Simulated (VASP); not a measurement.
# BaCu3 in VASP: a series of runs, part 2 of 2

VASP 6.6.1.

### Step 3. Single point, PBEsol (atom 3 (Cu) moved 0.12 Å along y)

Input file INCAR:

```
SYSTEM = BaCu3
PREC     = Accurate       ! precision mode
ENCUT    = 520            ! plane-wave cutoff, eV
EDIFF    = 1E-7           ! SCF threshold, eV
ISMEAR   = 0              ! smearing method
SIGMA    = 0.05           ! smearing width, eV
LREAL    = .FALSE.        ! projectors in reciprocal space
LASPH    = .TRUE.         ! aspherical terms in the spheres
NELM     = 100            ! most SCF steps
ALGO     = Fast           ! electronic algorithm
ISIF     = 2              ! what is computed and relaxed
LWAVE    = .FALSE.        ! write WAVECAR
LCHARG   = .FALSE.        ! write CHGCAR
GGA      = PS             ! functional
NBANDS   = 30             ! bands
```

Input file KPOINTS:

```
regular mesh
0
G
  8 8 8
  0 0 0
```

Input file POSCAR:

```
BaCu3
1.0
    4.3089985341      0.0000000000      0.0000000000
    0.0000000000      4.3089985341      0.0000000000
    0.0000000000      0.0000000000      4.3089985341
Ba Cu
1 3
Direct
    0.0000000000      0.0000000000      0.0000000000
    0.0000000000      0.5000000000      0.5000000000
    0.5000000000      0.5278486983      0.0000000000
    0.5000000000      0.0000000000      0.5000000000
```

Potentials or basis: VASP PAW PBE potentials, release 64 (Ba_sv, Cu).

Command:

```console
cat potpaw_PBE.64/Ba_sv/POTCAR potpaw_PBE.64/Cu/POTCAR > POTCAR
mpirun -np 1 vasp_std > vasp.out
```

OUTCAR:

```text
SYSTEM = BaCu3
   PREC = Accurate
   ENCUT = 520
   EDIFF = 1E-7
   ISMEAR = 0
   LREAL = .FALSE.
   LASPH = .TRUE.
   NELM = 100
   ISIF = 2
   GGA = PS

 ion  position               nearest neighbor table
   1  0.000  0.000  0.000-   3 2.96   3 2.96   4 3.05   2 3.05   4 3.05   2 3.05   2 3.05   2 3.05
                             4 3.05   4 3.05   3 3.13   3 3.13
   2  0.000  0.500  0.500-   1 3.05   1 3.05   1 3.05   1 3.05
   3  0.500  0.528  0.000-   1 2.96   1 2.96   1 3.13   1 3.13
   4  0.500  0.000  0.500-   1 3.05   1 3.05   1 3.05   1 3.05

  LATTYP: Found a simple cubic cell.
 ALAT       =     4.3089985341

  Lattice vectors:

 A1 = (   4.3089985341,   0.0000000000,   0.0000000000)
 A2 = (   0.0000000000,   4.3089985341,   0.0000000000)
 A3 = (   0.0000000000,   0.0000000000,   4.3089985341)

Analysis of symmetry for initial positions (statically):
=====================================================================
 Subroutine PRICEL returns:
 Original cell was already a primitive cell.

 Routine SETGRP: Setting up the symmetry group for a
 simple cubic supercell.

 Subroutine GETGRP returns: Found  4 space group operations
 (whereof  4 operations were pure point group operations)
 out of a pool of 48 trial point group operations.

The static configuration has the point symmetry C_2v.

Analysis of symmetry for dynamics (positions and initial velocities):
=====================================================================
 Subroutine PRICEL returns:
 Original cell was already a primitive cell.

 Routine SETGRP: Setting up the symmetry group for a
 simple cubic supercell.

 Subroutine GETGRP returns: Found  4 space group operations
 (whereof  4 operations were pure point group operations)
 out of a pool of 48 trial point group operations.

The dynamic configuration has the point symmetry C_2v.

 Subroutine INISYM returns: Found  4 space group operations
 (whereof  4 operations are pure point group operations),
 and found     1 'primitive' translations

----------------------------------------------------------------------------------------

                                     Primitive cell

  volume of cell :      80.0072

  direct lattice vectors                    reciprocal lattice vectors
     4.308998534  0.000000000  0.000000000     0.232072486  0.000000000  0.000000000
     0.000000000  4.308998534  0.000000000     0.000000000  0.232072486  0.000000000
     0.000000000  0.000000000  4.308998534     0.000000000  0.000000000  0.232072486

  length of vectors
     4.308998534  4.308998534  4.308998534     0.232072486  0.232072486  0.232072486

  position of ions in fractional coordinates (direct lattice)
     0.000000000  0.000000000  0.000000000
     0.000000000  0.500000000  0.500000000
     0.500000000  0.527848698  0.000000000
     0.500000000  0.000000000  0.500000000

  ion indices of the primitive-cell ions
   primitive index   ion index
                 1           1
                 2           2
                 3           3
                 4           4

----------------------------------------------------------------------------------------

 KPOINTS: regular mesh

Automatic generation of k-mesh.
 Grid dimensions read from file:
 generate k-points for:    8    8    8

 Generating k-lattice:

  Cartesian coordinates                     Fractional coordinates (reciprocal lattice)
     0.029009061  0.000000000  0.000000000     0.125000000  0.000000000  0.000000000
     0.000000000  0.029009061  0.000000000     0.000000000  0.125000000  0.000000000
     0.000000000  0.000000000  0.029009061     0.000000000  0.000000000  0.125000000

  Length of vectors
     0.029009061  0.029009061  0.029009061

  Shift w.r.t. Gamma in fractional coordinates (k-lattice)
     0.000000000  0.000000000  0.000000000

 Subroutine IBZKPT returns following result:
 ===========================================

 Found    125 irreducible k-points:

 Following reciprocal coordinates:
            Coordinates               Weight
  0.000000  0.000000  0.000000      1.000000
  0.125000  0.000000  0.000000      2.000000
  0.000000  0.125000  0.000000      2.000000
  0.000000  0.000000  0.125000      2.000000
  0.250000  0.000000  0.000000      2.000000
  0.000000  0.250000  0.000000      2.000000
[... 16 lines left out ...]
  0.375000  0.125000  0.000000      4.000000
  0.000000  0.375000  0.125000      4.000000
 [... further k-points ...]
   k-points           NKPTS =    125   k-points in BZ     NKDIM =    125   number of bands    NBANDS=     30
   number of dos      NEDOS =    301   number of ions     NIONS =      4
   total plane-waves  NPLWV =  32768
   dimension x,y,z NGX =    32 NGY =   32 NGZ =   32
   dimension x,y,z NGXF=    64 NGYF=   64 NGZF=   64
   ions per type =               1   3
   NGX,Y,Z   is equivalent  to a cutoff of  12.35, 12.35, 12.35 a.u.
   NGXF,Y,Z  is equivalent  to a cutoff of  24.69, 24.69, 24.69 a.u.
 SYSTEM =  BaCu3
   PREC   = accura    normal or accurate (medium, high low for compatibility)
   ISTART =      0    job   : 0-new  1-cont  2-samecut
   ICHARG =      2    charge: 1-file 2-atom 10-const
   ISPIN  =      1    spin polarized calculation?
   LNONCOLLINEAR =      F non collinear calculations
   LSORBIT =      F    spin-orbit coupling
   LASPH  =      T    aspherical Exc in radial PAW
   ENCUT  =  520.0 eV  38.22 Ry    6.18 a.u.   8.01  8.01  8.01*2*pi/ulx,y,z
   NELM   =    100;   NELMIN=  2; NELMDL= -5     # of ELM steps
   EDIFF  = 0.1E-06   stopping-criterion for ELM
   LREAL  =      F    real-space projection
   EDIFFG = 0.1E-05   stopping-criterion for IOM
   NSW    =      0    number of steps for IOM
   IBRION =     -1    ionic relax: 0-MD 1-quasi-New 2-CG
   NFREE  =      0    steps in history (QN), initial steepest desc. (CG)
   ISIF   =      2    stress and relaxation
   ISYM   =      2    0-nonsym 1-usesym 2-fastsym
   POTIM  = 0.5000    time-step for ionic-motion
   TEBEG  =    0.0;   TEEND  =   0.0 temperature during run
   PSTRESS=    0.0 pullay stress
   NELECT =      43.0000    total number of electrons
   NUPDOWN=      -1.0000    fix difference up-down
   EMIN   =  10.00;   EMAX   =-10.00  energy-range for DOS
   EFERMI =   0.00;   METHOD = LEGACY
   ISMEAR =     0;   SIGMA  =   0.05  broadening in eV -4-tet -1-fermi 0-gaus
   EFERMI_NEDOS =   21; number of points for ismear=-14 and -15
   IALGO  =     68    algorithm
   IMIX   =      4    mixing-type and parameters
     AMIX     =   0.40;   BMIX     =  1.00
     AMIX_MAG =   1.60;   BMIX_MAG =  1.00
  volume/ion in A,a.u.               =      20.00       134.98
  Fermi-wavevector in a.u.,A,eV,Ry     =   1.331030  2.515283 24.104651  1.771642
  Thomas-Fermi vector in A             =   2.460072
   LORBIT       =      0    0 simple, 1 ext, 2 COOP (PROOUT), +10 PAW based schemes
   GGA     = PS    functional components
   LHFCALC =     F    Hartree Fock is set to
   AEXX    =    0.0000 exact exchange contribution
   IVDW    =     0    specifies the selected vdW correction
   LEPSILON=     F    determine dielectric tensor
   LRPA    =     F    only Hartree local field effects (RPA)
 non-spin polarized calculation
 RMM-DIIS sequential band-by-band and
 Gauss-broadening in eV      SIGMA  =   0.05
  energy-cutoff  :      520.00
  volume of cell :       80.01
 maximum number of plane-waves:      2192
   NGX = 17   NGY = 17   NGZ = 17

 number of electron      42.9999991 magnetization

 Free energy of the ion-electron system (eV)
  ---------------------------------------------------
  ext. energy  EPLUGINS =         0.00000000
  ---------------------------------------------------
  free energy    TOTEN  =       -12.53740731 eV

  energy without entropy =      -12.53309792  energy(sigma->0) =      -12.53525262

 E-fermi :   4.3069     XC(G=0): -10.7356

 val. band max:        4.2845773115   @ k =   0.2500   0.2500   0.2500
 cond. band min:       4.3074027062   @ k =  -0.1250   0.2500   0.3750
 fundamental gap:      0.0228253947
 Fermi energy:         4.3069395786

 k-point     1 :       0.0000    0.0000    0.0000
  band No.  band energies     occupation
      1     -22.8787      2.00000
      2      -8.1747      2.00000
      3      -8.1717      2.00000
      4      -8.1668      2.00000
      5      -1.5959      2.00000
      6       0.5308      2.00000
[... 22 lines left out ...]
     29      11.4544      0.00000
     30      11.4853      0.00000
[... 728 lines left out ...]
  band No.  band energies     occupation
      1     -22.8455      2.00000
      2      -8.7114      2.00000
      3      -8.2348      2.00000
      4      -8.1530      2.00000
      5       0.0173      2.00000
      6       1.0383      2.00000
[... 22 lines left out ...]
     29      11.3993      0.00000
     30      11.9670      0.00000

 [... further k-points ...]
[... 5 lines left out ...]
  --------------------------------------------------------------------------------------
  -------------------------------------------------------------------------------------
  Total        0.7429034      0.6637106      0.6465543      0.0000000      0.0000000      0.0000000
  in kB       14.8769496     13.2910798     12.9475184      0.0000000      0.0000000      0.0000000
  external PRESSURE =      13.7051826 kB  Pullay stress =       0.0000000 kB

 VOLUME and BASIS-vectors are now :
 -----------------------------------------------------------------------------
  energy-cutoff  :      520.00
  volume of cell :       80.01
      direct lattice vectors                 reciprocal lattice vectors
     4.308998534  0.000000000  0.000000000     0.232072486  0.000000000  0.000000000
     0.000000000  4.308998534  0.000000000     0.000000000  0.232072486  0.000000000
     0.000000000  0.000000000  4.308998534     0.000000000  0.000000000  0.232072486

 POSITION                                       TOTAL-FORCE (eV/Angst)
 -----------------------------------------------------------------------------------
      0.00000      0.00000      0.00000         0.000000      0.400662      0.000000
      0.00000      2.15450      2.15450         0.000000      0.016512      0.000000
      2.15450      2.27450      0.00000         0.000000     -0.334897      0.000000
      2.15450      0.00000      2.15450         0.000000     -0.082276      0.000000
 -----------------------------------------------------------------------------------
    total drift:                                0.000000     -0.000571     -0.000014

  FREE ENERGIE OF THE ION-ELECTRON SYSTEM (eV)
  ---------------------------------------------------
  free  energy   TOTEN  =       -12.5374073120 eV

  energy  without entropy=      -12.5330979201  energy(sigma->0) =      -12.53525262
```

It took 2.8 min on 1 thread of Intel Xeon 6975P-C (Granite Rapids), shared host; peak memory 0.37 GiB.

Results:

```
Free energy   : -12.5374 eV
Pressure      : 1.4 GPa
Largest force : 0.401 eV/Å
```

Forces in eV/Å, atoms in the order of the input:
```
Ba   0.000  0.401  0.000
Cu   0.000  0.017  0.000
Cu   0.000 -0.335  0.000
Cu   0.000 -0.082  0.000
```

Levels at points of the mesh, in eV from the Fermi level:
| k point | band 17 | band 18 | band 19 | band 20 | band 21 | band 22 | band 23 | band 24 | band 25 | band 26 |
| --- | --- | --- | --- | --- | --- | --- | --- | --- | --- | --- |
| (0.00, 0.00, 0.00) | -2.12 | -1.89 | -1.89 | -1.88 | 0.78 | 0.81 | 2.55 | 2.55 | 2.57 | 5.39 |
| (0.50, 0.00, 0.00) | -2.36 | -2.18 | -2.10 | -2.06 | -1.89 | 1.12 | 1.13 | 1.14 | 3.18 | 5.44 |
| (0.00, 0.50, 0.00) | -2.36 | -2.20 | -2.09 | -2.05 | -1.89 | 1.12 | 1.12 | 1.12 | 3.19 | 5.44 |
| (0.00, 0.00, 0.50) | -2.36 | -2.18 | -2.09 | -2.06 | -1.88 | 1.10 | 1.11 | 1.12 | 3.19 | 5.31 |
| (0.50, 0.50, 0.00) | -2.44 | -2.23 | -2.23 | -2.19 | -0.98 | -0.14 | -0.13 | 2.13 | 2.14 | 5.24 |
| (0.00, 0.50, 0.50) | -2.44 | -2.25 | -2.24 | -2.21 | -0.99 | -0.15 | -0.12 | 2.14 | 2.15 | 5.25 |
| (0.50, 0.00, 0.50) | -2.45 | -2.24 | -2.24 | -2.20 | -0.95 | -0.15 | -0.14 | 2.15 | 2.17 | 5.24 |
| (0.50, 0.50, 0.50) | -2.02 | -2.01 | -2.01 | -0.63 | -0.44 | -0.43 | -0.40 | 2.42 | 2.42 | 2.43 |

Caveat: the cell differs from its parent crystal (atom 3 (Cu) moved 0.12 Å along y); the PAW data sets were made with another functional, which shifts forces and pressure a little; spin-orbit coupling is left out, which moves the levels of the heavy elements.
